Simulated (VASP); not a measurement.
# Sn (Im-3m) in VASP: further runs, part 2 of 2

VASP 6.6.1. Earlier steps stand in the parts before.

## Step 4: Single point, LDA

Input file INCAR:

```
ALGO = Normal
EDIFF = 1E-6
ENCUT = 500
GGA_COMPAT = F
ISIF = 2
ISMEAR = 0
LASPH = T
LCHARG = F
LREAL = F
LWAVE = F
NBANDS = 13
NELM = 120
PREC = Accurate
SIGMA = 0.1
```

Input file KPOINTS:

```
k-points
0
Gamma
  16 16 16
```

Input file POSCAR:

```
Sn
1.0
   -1.4903683660      1.4903683660      1.4903683660
    1.4903683660     -1.4903683660      1.4903683660
    1.4903683660      1.4903683660     -1.4903683660
Sn
1
Direct
    0.0000000000      0.0000000000      0.0000000000
```

Potentials or basis: VASP PAW LDA potentials, release 64 (Sn_d).

The run is started by

```bash
$ cat potpaw_LDA.64/Sn_d/POTCAR > POTCAR
$ mpirun -np 1 vasp_std > vasp.out
```

OUTCAR:

```text
EDIFF = 1E-6
   ENCUT = 500
   ISIF = 2
   ISMEAR = 0
   LASPH = T
   LREAL = F
   NELM = 120
   PREC = Accurate

 ion  position               nearest neighbor table
   1  0.000  0.000  0.000-

  LATTYP: Found a body centered cubic cell.
 ALAT       =     2.9807367320

  Lattice vectors:

 A1 = (  -1.4903683660,   1.4903683660,   1.4903683660)
 A2 = (   1.4903683660,  -1.4903683660,   1.4903683660)
 A3 = (   1.4903683660,   1.4903683660,  -1.4903683660)

Analysis of symmetry for initial positions (statically):
=====================================================================
 Subroutine PRICEL returns:
 Original cell was already a primitive cell.

 Routine SETGRP: Setting up the symmetry group for a
 body centered cubic supercell.

 Subroutine GETGRP returns: Found 48 space group operations
 (whereof 48 operations were pure point group operations)
 out of a pool of 48 trial point group operations.

The static configuration has the point symmetry O_h .

Analysis of symmetry for dynamics (positions and initial velocities):
=====================================================================
 Subroutine PRICEL returns:
 Original cell was already a primitive cell.

 Routine SETGRP: Setting up the symmetry group for a
 body centered cubic supercell.

 Subroutine GETGRP returns: Found 48 space group operations
 (whereof 48 operations were pure point group operations)
 out of a pool of 48 trial point group operations.

The dynamic configuration has the point symmetry O_h .

 Subroutine INISYM returns: Found 48 space group operations
 (whereof 48 operations are pure point group operations),
 and found     1 'primitive' translations

----------------------------------------------------------------------------------------

                                     Primitive cell

  volume of cell :      13.2416

  direct lattice vectors                    reciprocal lattice vectors
    -1.490368366  1.490368366  1.490368366     0.000000000  0.335487529  0.335487529
     1.490368366 -1.490368366  1.490368366     0.335487529  0.000000000  0.335487529
     1.490368366  1.490368366 -1.490368366     0.335487529  0.335487529  0.000000000

  length of vectors
     2.581393732  2.581393732  2.581393732     0.474451013  0.474451013  0.474451013

  position of ions in fractional coordinates (direct lattice)
     0.000000000  0.000000000  0.000000000

  ion indices of the primitive-cell ions
   primitive index   ion index
                 1           1

----------------------------------------------------------------------------------------

 KPOINTS: k-points

Automatic generation of k-mesh.
 Grid dimensions read from file:
 generate k-points for:   16   16   16

 Generating k-lattice:

  Cartesian coordinates                     Fractional coordinates (reciprocal lattice)
     0.000000000  0.020967971  0.020967971     0.062500000  0.000000000  0.000000000
     0.020967971  0.000000000  0.020967971     0.000000000  0.062500000  0.000000000
     0.020967971  0.020967971  0.000000000     0.000000000  0.000000000  0.062500000

  Length of vectors
     0.029653188  0.029653188  0.029653188

  Shift w.r.t. Gamma in fractional coordinates (k-lattice)
     0.000000000  0.000000000  0.000000000

 Subroutine IBZKPT returns following result:
 ===========================================

 Found    145 irreducible k-points:

 Following reciprocal coordinates:
            Coordinates               Weight
  0.000000  0.000000  0.000000      1.000000
  0.062500  0.000000  0.000000     12.000000
  0.125000  0.000000  0.000000     12.000000
  0.187500  0.000000  0.000000     12.000000
  0.250000  0.000000  0.000000     12.000000
  0.312500  0.000000  0.000000     12.000000
[... 16 lines left out ...]
  0.187500  0.187500  0.000000     24.000000
  0.250000  0.187500  0.000000     48.000000
 [... further k-points ...]
   k-points           NKPTS =    145   k-points in BZ     NKDIM =    145   number of bands    NBANDS=     13
   number of dos      NEDOS =    301   number of ions     NIONS =      1
   total plane-waves  NPLWV =   8000
   dimension x,y,z NGX =    20 NGY =   20 NGZ =   20
   dimension x,y,z NGXF=    40 NGYF=   40 NGZF=   40
   ions per type =               1
   NGX,Y,Z   is equivalent  to a cutoff of  12.88, 12.88, 12.88 a.u.
   NGXF,Y,Z  is equivalent  to a cutoff of  25.76, 25.76, 25.76 a.u.
 SYSTEM =  unknown system
   PREC   = accura    normal or accurate (medium, high low for compatibility)
   ISTART =      0    job   : 0-new  1-cont  2-samecut
   ICHARG =      2    charge: 1-file 2-atom 10-const
   ISPIN  =      1    spin polarized calculation?
   LNONCOLLINEAR =      F non collinear calculations
   LSORBIT =      F    spin-orbit coupling
   LASPH  =      T    aspherical Exc in radial PAW
   ENCUT  =  500.0 eV  36.75 Ry    6.06 a.u.   4.71  4.71  4.71*2*pi/ulx,y,z
   NELM   =    120;   NELMIN=  2; NELMDL= -5     # of ELM steps
   EDIFF  = 0.1E-05   stopping-criterion for ELM
   LREAL  =      F    real-space projection
   EDIFFG = 0.1E-04   stopping-criterion for IOM
   NSW    =      0    number of steps for IOM
   IBRION =     -1    ionic relax: 0-MD 1-quasi-New 2-CG
   NFREE  =      0    steps in history (QN), initial steepest desc. (CG)
   ISIF   =      2    stress and relaxation
   ISYM   =      2    0-nonsym 1-usesym 2-fastsym
   POTIM  = 0.5000    time-step for ionic-motion
   TEBEG  =    0.0;   TEEND  =   0.0 temperature during run
   PSTRESS=    0.0 pullay stress
   NELECT =      14.0000    total number of electrons
   NUPDOWN=      -1.0000    fix difference up-down
   EMIN   =  10.00;   EMAX   =-10.00  energy-range for DOS
   EFERMI =   0.00;   METHOD = LEGACY
   ISMEAR =     0;   SIGMA  =   0.10  broadening in eV -4-tet -1-fermi 0-gaus
   EFERMI_NEDOS =   21; number of points for ismear=-14 and -15
   IALGO  =     38    algorithm
   IMIX   =      4    mixing-type and parameters
     AMIX     =   0.40;   BMIX     =  1.00
     AMIX_MAG =   1.60;   BMIX_MAG =  1.00
  volume/ion in A,a.u.               =      13.24        89.36
  Fermi-wavevector in a.u.,A,eV,Ry     =   1.667774  3.151636 37.844202  2.781470
  Thomas-Fermi vector in A             =   2.753737
   LORBIT       =      0    0 simple, 1 ext, 2 COOP (PROOUT), +10 PAW based schemes
   GGA     = CA    functional components
   LHFCALC =     F    Hartree Fock is set to
   AEXX    =    0.0000 exact exchange contribution
   IVDW    =     0    specifies the selected vdW correction
   LEPSILON=     F    determine dielectric tensor
   LRPA    =     F    only Hartree local field effects (RPA)
 non-spin polarized calculation
 Gauss-broadening in eV      SIGMA  =   0.10
  energy-cutoff  :      500.00
  volume of cell :       13.24
 maximum number of plane-waves:       370
   NGX =  9   NGY =  9   NGZ =  9

 number of electron      13.9999992 magnetization

 Free energy of the ion-electron system (eV)
  ---------------------------------------------------
  ext. energy  EPLUGINS =         0.00000000
  ---------------------------------------------------
  free energy    TOTEN  =        -0.55517217 eV

  energy without entropy =       -0.55304258  energy(sigma->0) =       -0.55410737

 E-fermi :  20.6081     XC(G=0): -14.4725

 val. band max:       20.5275545076   @ k =   0.5000   0.5000   0.3125
 cond. band min:      20.6225582276   @ k =   0.3125   0.0000   0.0000
 fundamental gap:      0.0950037200
 Fermi energy:        20.6080788504

 k-point     1 :       0.0000    0.0000    0.0000
  band No.  band energies     occupation
      1      -2.8141      2.00000
      2      -2.8141      2.00000
      3      -2.8141      2.00000
      4      -1.8518      2.00000
      5      -1.8518      2.00000
      6       1.7717      2.00000
      7      32.7850      0.00000
      8      32.7850      0.00000
      9      32.7850      0.00000
     10      37.7499      0.00000
     11      37.7499      0.00000
     12      37.7499      0.00000
     13      39.7449      0.00000

 k-point     2 :       0.0625    0.0000    0.0000
  band No.  band energies     occupation
      1      -2.8312      2.00000
      2      -2.8037      2.00000
      3      -2.7592      2.00000
      4      -1.8704      2.00000
      5      -1.8517      2.00000
      6       1.9233      2.00000
      7      32.1346      0.00000
      8      32.6865      0.00000
      9      32.7730      0.00000
     10      36.2754      0.00000
     11      36.5994      0.00000
[... 339 lines left out ...]
 k-point    24 :       0.2500    0.1875    0.0000
  band No.  band energies     occupation
      1      -3.0970      2.00000
      2      -2.7986      2.00000
      3      -2.0104      2.00000
      4      -1.9851      2.00000
      5      -1.6608      2.00000
      6       7.7390      2.00000
      7      19.9090      2.00000
      8      22.0834      0.00000
      9      27.8860      0.00000
     10      34.0176      0.00000
     11      37.2442      0.00000
     12      40.4133      0.00000
     13      43.5804      0.00000

 [... further k-points ...]
[... 5 lines left out ...]
  --------------------------------------------------------------------------------------
  -------------------------------------------------------------------------------------
  Total       15.8436160     15.8436160     15.8436160     -0.0000000      0.0000000      0.0000000
  in kB     1917.0084539   1917.0084539   1917.0084539     -0.0000000      0.0000000      0.0000000
  external PRESSURE =    1917.0084539 kB  Pullay stress =       0.0000000 kB

 VOLUME and BASIS-vectors are now :
 -----------------------------------------------------------------------------
  energy-cutoff  :      500.00
  volume of cell :       13.24
      direct lattice vectors                 reciprocal lattice vectors
    -1.490368366  1.490368366  1.490368366     0.000000000  0.335487529  0.335487529
     1.490368366 -1.490368366  1.490368366     0.335487529  0.000000000  0.335487529
     1.490368366  1.490368366 -1.490368366     0.335487529  0.335487529  0.000000000

 POSITION                                       TOTAL-FORCE (eV/Angst)
 -----------------------------------------------------------------------------------
      0.00000      0.00000      0.00000        -0.000000      0.000000     -0.000000
 -----------------------------------------------------------------------------------
    total drift:                                0.000000     -0.000000      0.000000

  FREE ENERGIE OF THE ION-ELECTRON SYSTEM (eV)
  ---------------------------------------------------
  free  energy   TOTEN  =        -0.5551721715 eV

  energy  without entropy=       -0.5530425751  energy(sigma->0) =       -0.55410737
```

Wall time 39 s (1 thread of Intel Xeon 8481C, shared host); peak memory 0.13 GiB.

What came out:

- Free energy: -0.5552 eV
- Pressure: 191.7 GPa
- Band gap on the k mesh: zero (bands 7 and 8 overlap by 17.26 eV)

Levels at points of the mesh, in eV from the Fermi level:
```tsv
k point	band 3	band 4	band 5	band 6	band 7	band 8	band 9	band 10	band 11	band 12
(0.00, 0.00, 0.00)	-23.42	-22.46	-22.46	-18.84	12.18	12.18	12.18	17.14	17.14	17.14
(0.50, 0.00, 0.00)	-22.51	-22.44	-21.83	-9.62	-7.50	6.38	6.48	11.96	13.95	19.15
(0.50, 0.50, 0.50)	-21.99	-21.99	-21.99	-1.94	-1.94	-1.94	3.64	4.17	4.17	20.99
```

Caveat: the cell stands under pressure; spin-orbit coupling is left out, which moves the levels of the heavy elements.

## Step 5: Summary

```tsv
task	cell	k mesh	gap on the mesh (eV)	pressure (GPa)
relaxation of cell and atoms	relaxed to 190 GPa from a = 2.581 Å, angles 109.5°, 1 atom	20 × 20 × 20	none	190.0
single point	a = 3.282 Å, angles 109.5°, 1 atom	6 × 6 × 6	none	-3.5
single point	a = 2.581 Å, angles 109.5°, 1 atom	16 × 16 × 16	none	191.7
```

Alike in all rows: level LDA; potentials or basis VASP PAW LDA potentials, release 64 (Sn_d); no spin polarisation; cutoff (eV) 500; smearing gaussian 0.1 eV.

Caveats: some runs use coarse meshes; spin-orbit coupling is left out, which moves the levels of the heavy elements; the cell is relaxed towards a set pressure, so the run minimises the enthalpy, not the energy (at least some runs); the cell stands under pressure (at least some runs).

Total energies depend on the potentials used, so only differences within one code and one set of settings carry meaning.

The gap in the log of VASP goes by the Fermi energy; the results here count the filled bands.